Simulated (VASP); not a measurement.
# Ir (P6_3/mmc) in VASP: notebook

Runs on Ir. Level: PBEsol. Tasks: single point, relaxation of cell and atoms.

Program: VASP 6.6.1. These are calculated values, not measurements. Logs are shortened: lines on timing, memory, paths and dates and some standing lists are left out, and cuts for length are marked.

### 1 The cell of the first run

Symmetry: P6_3/mmc, No. 194, hexagonal system. Conventional cell: a = 2.719 Å, b = 2.719 Å, c = 4.408 Å, α = 90.00°, β = 90.00°, γ = 120.00°. Ir (site symmetry -6m2) has 12 Ir at 2.71 to 2.72 Å within 3.6 Å.

This isn't the form of Ir at room conditions, which is fcc.

### 2 Single point, PBEsol

Input file INCAR:

```
PREC = Accurate
ENCUT = 520
EDIFF = 1E-6
ISMEAR = 0
SIGMA = 0.1
LREAL = F
LASPH = T
NELM = 100
ALGO = Fast
ISIF = 2
LWAVE = F
LCHARG = F
GGA = PS
NBANDS = 16
```

Input file KPOINTS:

```
regular mesh
0
Gamma
  18 18 10
```

Input file POSCAR:

```
Ir
1.0
    2.7190233390      0.0000000000      0.0000000000
   -1.3595116695      2.3547432851      0.0000000000
    0.0000000000      0.0000000000      4.4079851960
Ir
2
Direct
    0.3333333333      0.6666666667      0.2500000000
    0.6666666667      0.3333333333      0.7500000000
```

Potentials or basis: VASP PAW PBE potentials, release 64 (Ir).

On the command line:

```
$ cat potpaw_PBE.64/Ir/POTCAR > POTCAR
$ mpirun -np 1 vasp_std > vasp.out
```

OUTCAR:

```text
PREC = Accurate
   ENCUT = 520
   EDIFF = 1E-6
   ISMEAR = 0
   LREAL = F
   LASPH = T
   NELM = 100
   ISIF = 2
   GGA = PS

 ion  position               nearest neighbor table
   1  0.333  0.667  0.250-   2 2.71   2 2.71   2 2.71   2 2.71   2 2.71   2 2.71
   2  0.667  0.333  0.750-   1 2.71   1 2.71   1 2.71   1 2.71   1 2.71   1 2.71

  LATTYP: Found a hexagonal cell.
 ALAT       =     2.7190233390
 C/A-ratio  =     1.6211648987

  Lattice vectors:

 A1 = (   2.7190233390,   0.0000000000,   0.0000000000)
 A2 = (  -1.3595116695,   2.3547432851,   0.0000000000)
 A3 = (   0.0000000000,   0.0000000000,   4.4079851960)

Analysis of symmetry for initial positions (statically):
=====================================================================
 Subroutine PRICEL returns:
 Original cell was already a primitive cell.

 Routine SETGRP: Setting up the symmetry group for a
 hexagonal supercell.

 Subroutine GETGRP returns: Found 24 space group operations
 (whereof 12 operations were pure point group operations)
 out of a pool of 24 trial point group operations.

The static configuration has the point symmetry D_3d.
 The point group associated with its full space group is D_6h.

Analysis of symmetry for dynamics (positions and initial velocities):
=====================================================================
 Subroutine PRICEL returns:
 Original cell was already a primitive cell.

 Routine SETGRP: Setting up the symmetry group for a
 hexagonal supercell.

 Subroutine GETGRP returns: Found 24 space group operations
 (whereof 12 operations were pure point group operations)
 out of a pool of 24 trial point group operations.

The dynamic configuration has the point symmetry D_3d.
 The point group associated with its full space group is D_6h.

 Subroutine INISYM returns: Found 24 space group operations
 (whereof 12 operations are pure point group operations),
 and found     1 'primitive' translations

----------------------------------------------------------------------------------------

                                     Primitive cell

  volume of cell :      28.2226

  direct lattice vectors                    reciprocal lattice vectors
     2.719023339  0.000000000  0.000000000     0.367779116  0.212337372  0.000000000
    -1.359511670  2.354743285  0.000000000     0.000000000  0.424674743  0.000000000
     0.000000000  0.000000000  4.407985196     0.000000000  0.000000000  0.226861016
[... 83 lines left out ...]
   NELM   =    100;   NELMIN=  2; NELMDL= -5     # of ELM steps
   EDIFF  = 0.1E-05   stopping-criterion for ELM
   LREAL  =      F    real-space projection
   EDIFFG = 0.1E-04   stopping-criterion for IOM
   NSW    =      0    number of steps for IOM
   IBRION =     -1    ionic relax: 0-MD 1-quasi-New 2-CG
   NFREE  =      0    steps in history (QN), initial steepest desc. (CG)
   ISIF   =      2    stress and relaxation
   ISYM   =      2    0-nonsym 1-usesym 2-fastsym
   POTIM  = 0.5000    time-step for ionic-motion
   TEBEG  =    0.0;   TEEND  =   0.0 temperature during run
   PSTRESS=    0.0 pullay stress
   NELECT =      18.0000    total number of electrons
   NUPDOWN=      -1.0000    fix difference up-down
   EMIN   =  10.00;   EMAX   =-10.00  energy-range for DOS
   EFERMI =   0.00;   METHOD = LEGACY
   ISMEAR =     0;   SIGMA  =   0.10  broadening in eV -4-tet -1-fermi 0-gaus
   EFERMI_NEDOS =   21; number of points for ismear=-14 and -15
   IALGO  =     68    algorithm
   IMIX   =      4    mixing-type and parameters
     AMIX     =   0.40;   BMIX     =  1.00
     AMIX_MAG =   1.60;   BMIX_MAG =  1.00
  volume/ion in A,a.u.               =      14.11        95.23
  Fermi-wavevector in a.u.,A,eV,Ry     =   1.409181  2.662966 27.018329  1.985791
  Thomas-Fermi vector in A             =   2.531263
   LORBIT       =      0    0 simple, 1 ext, 2 COOP (PROOUT), +10 PAW based schemes
   GGA     = PS    functional components
   LHFCALC =     F    Hartree Fock is set to
   AEXX    =    0.0000 exact exchange contribution
   IVDW    =     0    specifies the selected vdW correction
   LEPSILON=     F    determine dielectric tensor
   LRPA    =     F    only Hartree local field effects (RPA)
 non-spin polarized calculation
 RMM-DIIS sequential band-by-band and
 Gauss-broadening in eV      SIGMA  =   0.10
  energy-cutoff  :      520.00
  volume of cell :       28.22
 maximum number of plane-waves:       780
   NGX = 11   NGY = 11   NGZ = 17

 number of electron      18.0000000 magnetization

 Free energy of the ion-electron system (eV)
  ---------------------------------------------------
  ext. energy  EPLUGINS =         0.00000000
  ---------------------------------------------------
  free energy    TOTEN  =       -19.49218173 eV

  energy without entropy =      -19.48217614  energy(sigma->0) =      -19.48717894

 E-fermi :  10.4224     XC(G=0): -14.1159

 val. band max:       10.4222058655   @ k =   0.3333  -0.0000   0.4000
 cond. band min:      10.4230271096   @ k =   0.3889  -0.0000   0.0000
 fundamental gap:      0.0008212442
 Fermi energy:        10.4224400456

 k-point     1 :       0.0000    0.0000    0.0000
  band No.  band energies     occupation
      1      -0.9281      2.00000
      2       2.1435      2.00000
      3       6.4254      2.00000
      4       6.5261      2.00000
      5       6.5261      2.00000
      6       7.1947      2.00000
[... 433 lines left out ...]
      3       3.5398      2.00000
      4       6.1230      2.00000
      5       6.2856      2.00000
      6       6.7915      2.00000
[... 8 lines left out ...]
     15      21.0205      0.00000
     16      23.7534      0.00000

 [... further k-points ...]

------------------------ aborting loop because EDIFF is reached ----------------------------------------

  FORCE on cell =-STRESS in cart. coord.  units (eV):
  Direction    XX          YY          ZZ          XY          YZ          ZX
  --------------------------------------------------------------------------------------
  -------------------------------------------------------------------------------------
  Total        0.1654158      0.1654158      0.1723247      0.0000000      0.0000000      0.0000000
  in kB        9.3905494      9.3905494      9.7827644      0.0000000      0.0000000      0.0000000
  external PRESSURE =       9.5212878 kB  Pullay stress =       0.0000000 kB

 VOLUME and BASIS-vectors are now :
 -----------------------------------------------------------------------------
  energy-cutoff  :      520.00
  volume of cell :       28.22
      direct lattice vectors                 reciprocal lattice vectors
     2.719023339  0.000000000  0.000000000     0.367779116  0.212337372  0.000000000
    -1.359511670  2.354743285  0.000000000     0.000000000  0.424674743  0.000000000
     0.000000000  0.000000000  4.407985196     0.000000000  0.000000000  0.226861016

 POSITION                                       TOTAL-FORCE (eV/Angst)
 -----------------------------------------------------------------------------------
     -0.00000      1.56983      1.10200         0.000000      0.000000      0.000000
      1.35951      0.78491      3.30599        -0.000000     -0.000000      0.000000
 -----------------------------------------------------------------------------------
    total drift:                               -0.000000      0.000000     -0.000000

  FREE ENERGIE OF THE ION-ELECTRON SYSTEM (eV)
  ---------------------------------------------------
  free  energy   TOTEN  =       -19.4921817348 eV

  energy  without entropy=      -19.4821761408  energy(sigma->0) =      -19.48717894
```

OSZICAR:

```text
N       E                     dE             d eps       ncg     rms          rms(c)
DAV:   1     0.142744606909E+03    0.14274E+03   -0.84877E+03  7104   0.114E+03
DAV:   2    -0.170041846579E+02   -0.15975E+03   -0.14424E+03  7112   0.310E+02
DAV:   3    -0.206827217403E+02   -0.36785E+01   -0.36359E+01  9752   0.561E+01
DAV:   4    -0.207231427641E+02   -0.40421E-01   -0.40412E-01  8120   0.497E+00
DAV:   5    -0.207242590839E+02   -0.11163E-02   -0.11163E-02  9920   0.862E-01    0.230E+01
RMM:   6    -0.196881235257E+02    0.10361E+01   -0.11291E+00  7166   0.116E+01    0.898E+00
RMM:   7    -0.194988881255E+02    0.18924E+00   -0.60300E-01  7443   0.591E+00    0.213E+00
RMM:   8    -0.195011455284E+02   -0.22574E-02   -0.75520E-02  8278   0.295E+00    0.185E+00
RMM:   9    -0.194993761837E+02    0.17693E-02   -0.16358E-02  8375   0.931E-01    0.105E+00
RMM:  10    -0.194919599631E+02    0.74162E-02   -0.17275E-02  7485   0.175E+00    0.615E-01
RMM:  11    -0.194922813601E+02   -0.32140E-03   -0.10472E-03  7980   0.345E-01    0.446E-01
RMM:  12    -0.194922965110E+02   -0.15151E-04   -0.33993E-04  8888   0.121E-01    0.364E-01
RMM:  13    -0.194923043175E+02   -0.78065E-05   -0.47302E-05  9078   0.474E-02    0.387E-01
RMM:  14    -0.194922223784E+02    0.81939E-04   -0.93235E-05  8576   0.104E-01    0.175E-01
RMM:  15    -0.194921857064E+02    0.36672E-04   -0.83996E-05  8453   0.823E-02    0.422E-02
RMM:  16    -0.194921831058E+02    0.26006E-05   -0.18800E-05  8100   0.323E-02    0.258E-02
RMM:  17    -0.194921814798E+02    0.16260E-05   -0.47192E-06  7774   0.199E-02    0.613E-03
RMM:  18    -0.194921817348E+02   -0.25498E-06   -0.17311E-06  4935   0.874E-03
   1 F= -.19492182E+02 E0= -.19487179E+02  d E =-.100056E-01
```

stdout:

```text
POSCAR found type information on POSCAR Ir
 POSCAR found :  1 types and       2 ions
 scaLAPACK will be used
 -----------------------------------------------------------------------------
|                                                                             |
|                                                                             |
|     You enforced a specific xc type in the INCAR file but a different       |
|     I HOPE YOU KNOW WHAT YOU ARE DOING!                                     |
|                                                                             |
 -----------------------------------------------------------------------------

 LDA part: xc-table for (Slater+PW92), standard interpolation
 POSCAR, INCAR and KPOINTS ok, starting setup
 FFT: planning ... GRIDC
 FFT: planning ... GRID_SOFT
 FFT: planning ... GRID
 WAVECAR not read
 entering main loop
```

Run time: 73 s. Hardware: 1 thread of Intel Xeon Platinum 8488C (Sapphire Rapids), shared host; peak memory 0.2 GiB.

Results:

```
Free energy            : -19.4922 eV
Pressure               : 1.0 GPa
Band gap on the k mesh : zero (bands 9 and 10 overlap by 3.37 eV)
```

Levels at points of the mesh, in eV from the Fermi level:
```csv
k point,band 5,band 6,band 7,band 8,band 9,band 10,band 11,band 12,band 13,band 14
"(0.00, 0.00, 0.00)",-3.90,-3.23,-3.23,-2.42,-2.42,-0.90,0.27,0.27,7.07,14.21
"(0.50, 0.00, 0.00)",-3.62,-3.53,-3.04,0.72,0.98,1.14,2.95,4.40,8.22,10.30
"(0.00, 0.00, 0.50)",-4.02,-4.02,-4.02,-4.02,-0.48,-0.48,-0.48,-0.48,13.60,13.60
"(0.50, 0.00, 0.50)",-2.17,-2.17,-1.03,-1.03,0.97,0.97,2.00,2.00,7.67,7.67
```

Caveat: the PAW data sets were made with another functional, which shifts forces and pressure a little; spin-orbit coupling is left out, which moves the levels of the heavy elements.

### 3 Single point, PBEsol

INCAR: that of step 2 with these lines changed.

```diff
@@ -13,2 +13,2 @@
 GGA = PS
-NBANDS = 16
+NBANDS = 46
```

Input file KPOINTS:

```
Automatic mesh
0
Gamma
  8 6 6
```

Input file POSCAR:

```
Ir
1.0
    0.0000000000      0.0000000000      4.4194848116
    2.7154584167     -4.7033119437      0.0000000000
    2.7154584168      4.7033119436      0.0000000000
Ir
8
Direct
    0.2500000000      0.3333333333      0.1666666667
    0.2500000000      0.8333333333      0.1666666667
    0.2500000000      0.3333333333      0.6666666667
    0.2500000000      0.8333333333      0.6666666667
    0.7500000000      0.6666666667      0.3333333333
    0.7500000000      0.1666666667      0.3333333333
    0.7500000000      0.6666666667      0.8333333333
    0.7500000000      0.1666666667      0.8333333333
```

Potentials or basis: VASP PAW PBE potentials, release 64 (Ir).

On the command line:

```
$ cat potpaw_PBE.64/Ir/POTCAR > POTCAR
$ mpirun -np 1 vasp_std > vasp.out
```

It took 3.3 min on 1 thread of Intel Xeon Platinum 8488C (Sapphire Rapids), shared host; peak memory 0.3 GiB.

The run converged. Its results:

```
Free energy            : -78.0113 eV
Pressure               : 0.9 GPa
Band gap on the k mesh : zero (bands 36 and 37 overlap by 1.34 eV)
```

Levels at points of the mesh, in eV from the Fermi level:
```csv
k point,band 34,band 35,band 36,band 37,band 38,band 39
"(0.00, 0.00, 0.00)",0.75,0.75,0.75,0.98,0.98,0.98
"(0.50, 0.00, 0.00)",-0.47,-0.47,-0.47,0.99,0.99,0.99
"(0.00, 0.50, 0.00)",-1.44,-1.17,-1.17,0.45,0.45,0.60
"(0.50, 0.50, 0.00)",-0.50,-0.50,-0.50,0.32,0.32,0.32
```

Caveat: the PAW data sets were made with another functional, which shifts forces and pressure a little; spin-orbit coupling is left out, which moves the levels of the heavy elements.

### 4 Relaxation of cell and atoms, PBEsol

Input file INCAR:

```
  PREC = Accurate
  ENCUT = 600
  EDIFF = 1E-7
  ISMEAR = 0
  SIGMA = 0.1
  LREAL = False
  LASPH = True
  NELM = 80
  ALGO = Normal
  ISIF = 3
  LWAVE = False
  LCHARG = False
  GGA = PS
  IBRION = 2
  NSW = 80
  EDIFFG = -0.01
```

Input file KPOINTS:

```
regular mesh
0
Gamma
  18 18 10
```

Input file POSCAR:

```
Ir
1.0
    2.7311888089      0.0000000000      0.0000000000
   -1.3655944044      2.3652788910      0.0000000000
    0.0000000000      0.0000000000      4.3691682642
Ir
2
Direct
    0.3333333333      0.6666666667      0.2500000000
    0.6666666667      0.3333333333      0.7500000000
```

On the command line:

```
$ cat potpaw_PBE.64/Ir/POTCAR > POTCAR
$ mpirun -np 1 vasp_std > vasp.out
```

Wall time 3.6 min (1 thread of Intel Xeon Platinum 8488C (Sapphire Rapids), shared host); peak memory 0.25 GiB.

Results (log left out):

| Quantity | Value |
| --- | --- |
| Free energy | -19.4925 eV |
| Relaxed volume | 14.15 Å³/atom |
| Relaxed cell | a = 2.721 Å, b = 2.721 Å, c = 4.412 Å, α = 90.00°, β = 90.00°, γ = 120.00° |
| Space group after relaxing (to 0.1 Å) | P6_3/mmc (No. 194) |
| Energy gained by relaxing | 2.3 meV/atom |
| Ionic steps | 5 |
| Pressure after relaxing | 0.0 GPa |
| Band gap on the k mesh | zero (bands 9 and 10 overlap by 3.36 eV) |

Step by step:
| step | energy change (eV) | largest force (eV/Å) | pressure (GPa) | volume (Å³) |
| --- | --- | --- | --- | --- |
| 1 | 0.0000 | 0.0000 | 1.18 | 28.22 |
| 2 | 0.0031 | 0.0000 | -4.59 | 28.65 |
| 3 | -0.0040 | 0.0000 | -1.40 | 28.40 |
| 4 | -0.0009 | 0.0000 | 3.32 | 28.06 |
| 5 | -0.0047 | 0.0000 | -0.02 | 28.30 |

Final structure:
```cif
data_structure
_symmetry_space_group_name_H-M 'P 1'
_symmetry_Int_Tables_number 1
_cell_length_a 2.7214
_cell_length_b 2.7214
_cell_length_c 4.4123
_cell_angle_alpha 90.000
_cell_angle_beta 90.000
_cell_angle_gamma 120.000
_cell_volume 28.30
loop_
_atom_site_label
_atom_site_type_symbol
_atom_site_fract_x
_atom_site_fract_y
_atom_site_fract_z
_atom_site_occupancy
Ir1 Ir 0.33333 0.66667 0.25000 1
Ir2 Ir 0.66667 0.33333 0.75000 1
```

Levels at points of the mesh, in eV from the Fermi level:
```csv
k point,band 6,band 7,band 8,band 9,band 10,band 11,band 12,band 13
"(0.00, 0.00, 0.00)",-3.21,-3.21,-2.40,-2.40,-0.89,0.27,0.27,7.04
"(0.50, 0.00, 0.00)",-3.52,-3.02,0.71,0.98,1.13,2.94,4.39,8.21
"(0.00, 0.00, 0.50)",-4.00,-4.00,-4.00,-0.48,-0.48,-0.48,-0.48,13.59
"(0.50, 0.00, 0.50)",-2.16,-1.02,-1.02,0.96,0.96,2.00,2.00,7.64
```

Caveat: the PAW data sets were made with another functional, which shifts forces and pressure a little; spin-orbit coupling is left out, which moves the levels of the heavy elements.

### 5 The runs side by side

| task | cell | k mesh | cutoff (eV) | gap on the mesh (eV) | pressure (GPa) |
| --- | --- | --- | --- | --- | --- |
| single point | a = 2.719, b = 2.719, c = 4.408 Å, angles 90.0, 90.0, 120.0°, 2 atoms, atomic positions A | 18 × 18 × 10 | 520 | none | 1.0 |
| single point | a = 4.419, b = 5.431, c = 5.431 Å, angles 120.0, 90.0, 90.0°, 8 atoms, atomic positions B | 8 × 6 × 6 | 520 | none | 0.9 |
| relaxation of cell and atoms | relaxed from a = 2.731, b = 2.731, c = 4.369 Å, angles 90.0, 90.0, 120.0°, 2 atoms, atomic positions A | 18 × 18 × 10 | 600 | none | 0.0 |

Alike in all rows: level PBEsol; potentials or basis VASP PAW PBE potentials, release 64 (Ir); no spin polarisation; smearing gaussian 0.1 eV.

Caveats: the PAW data sets were made with another functional, which shifts forces and pressure a little; spin-orbit coupling is left out, which moves the levels of the heavy elements.

Absolute energies hang on the potentials; compare differences alone.
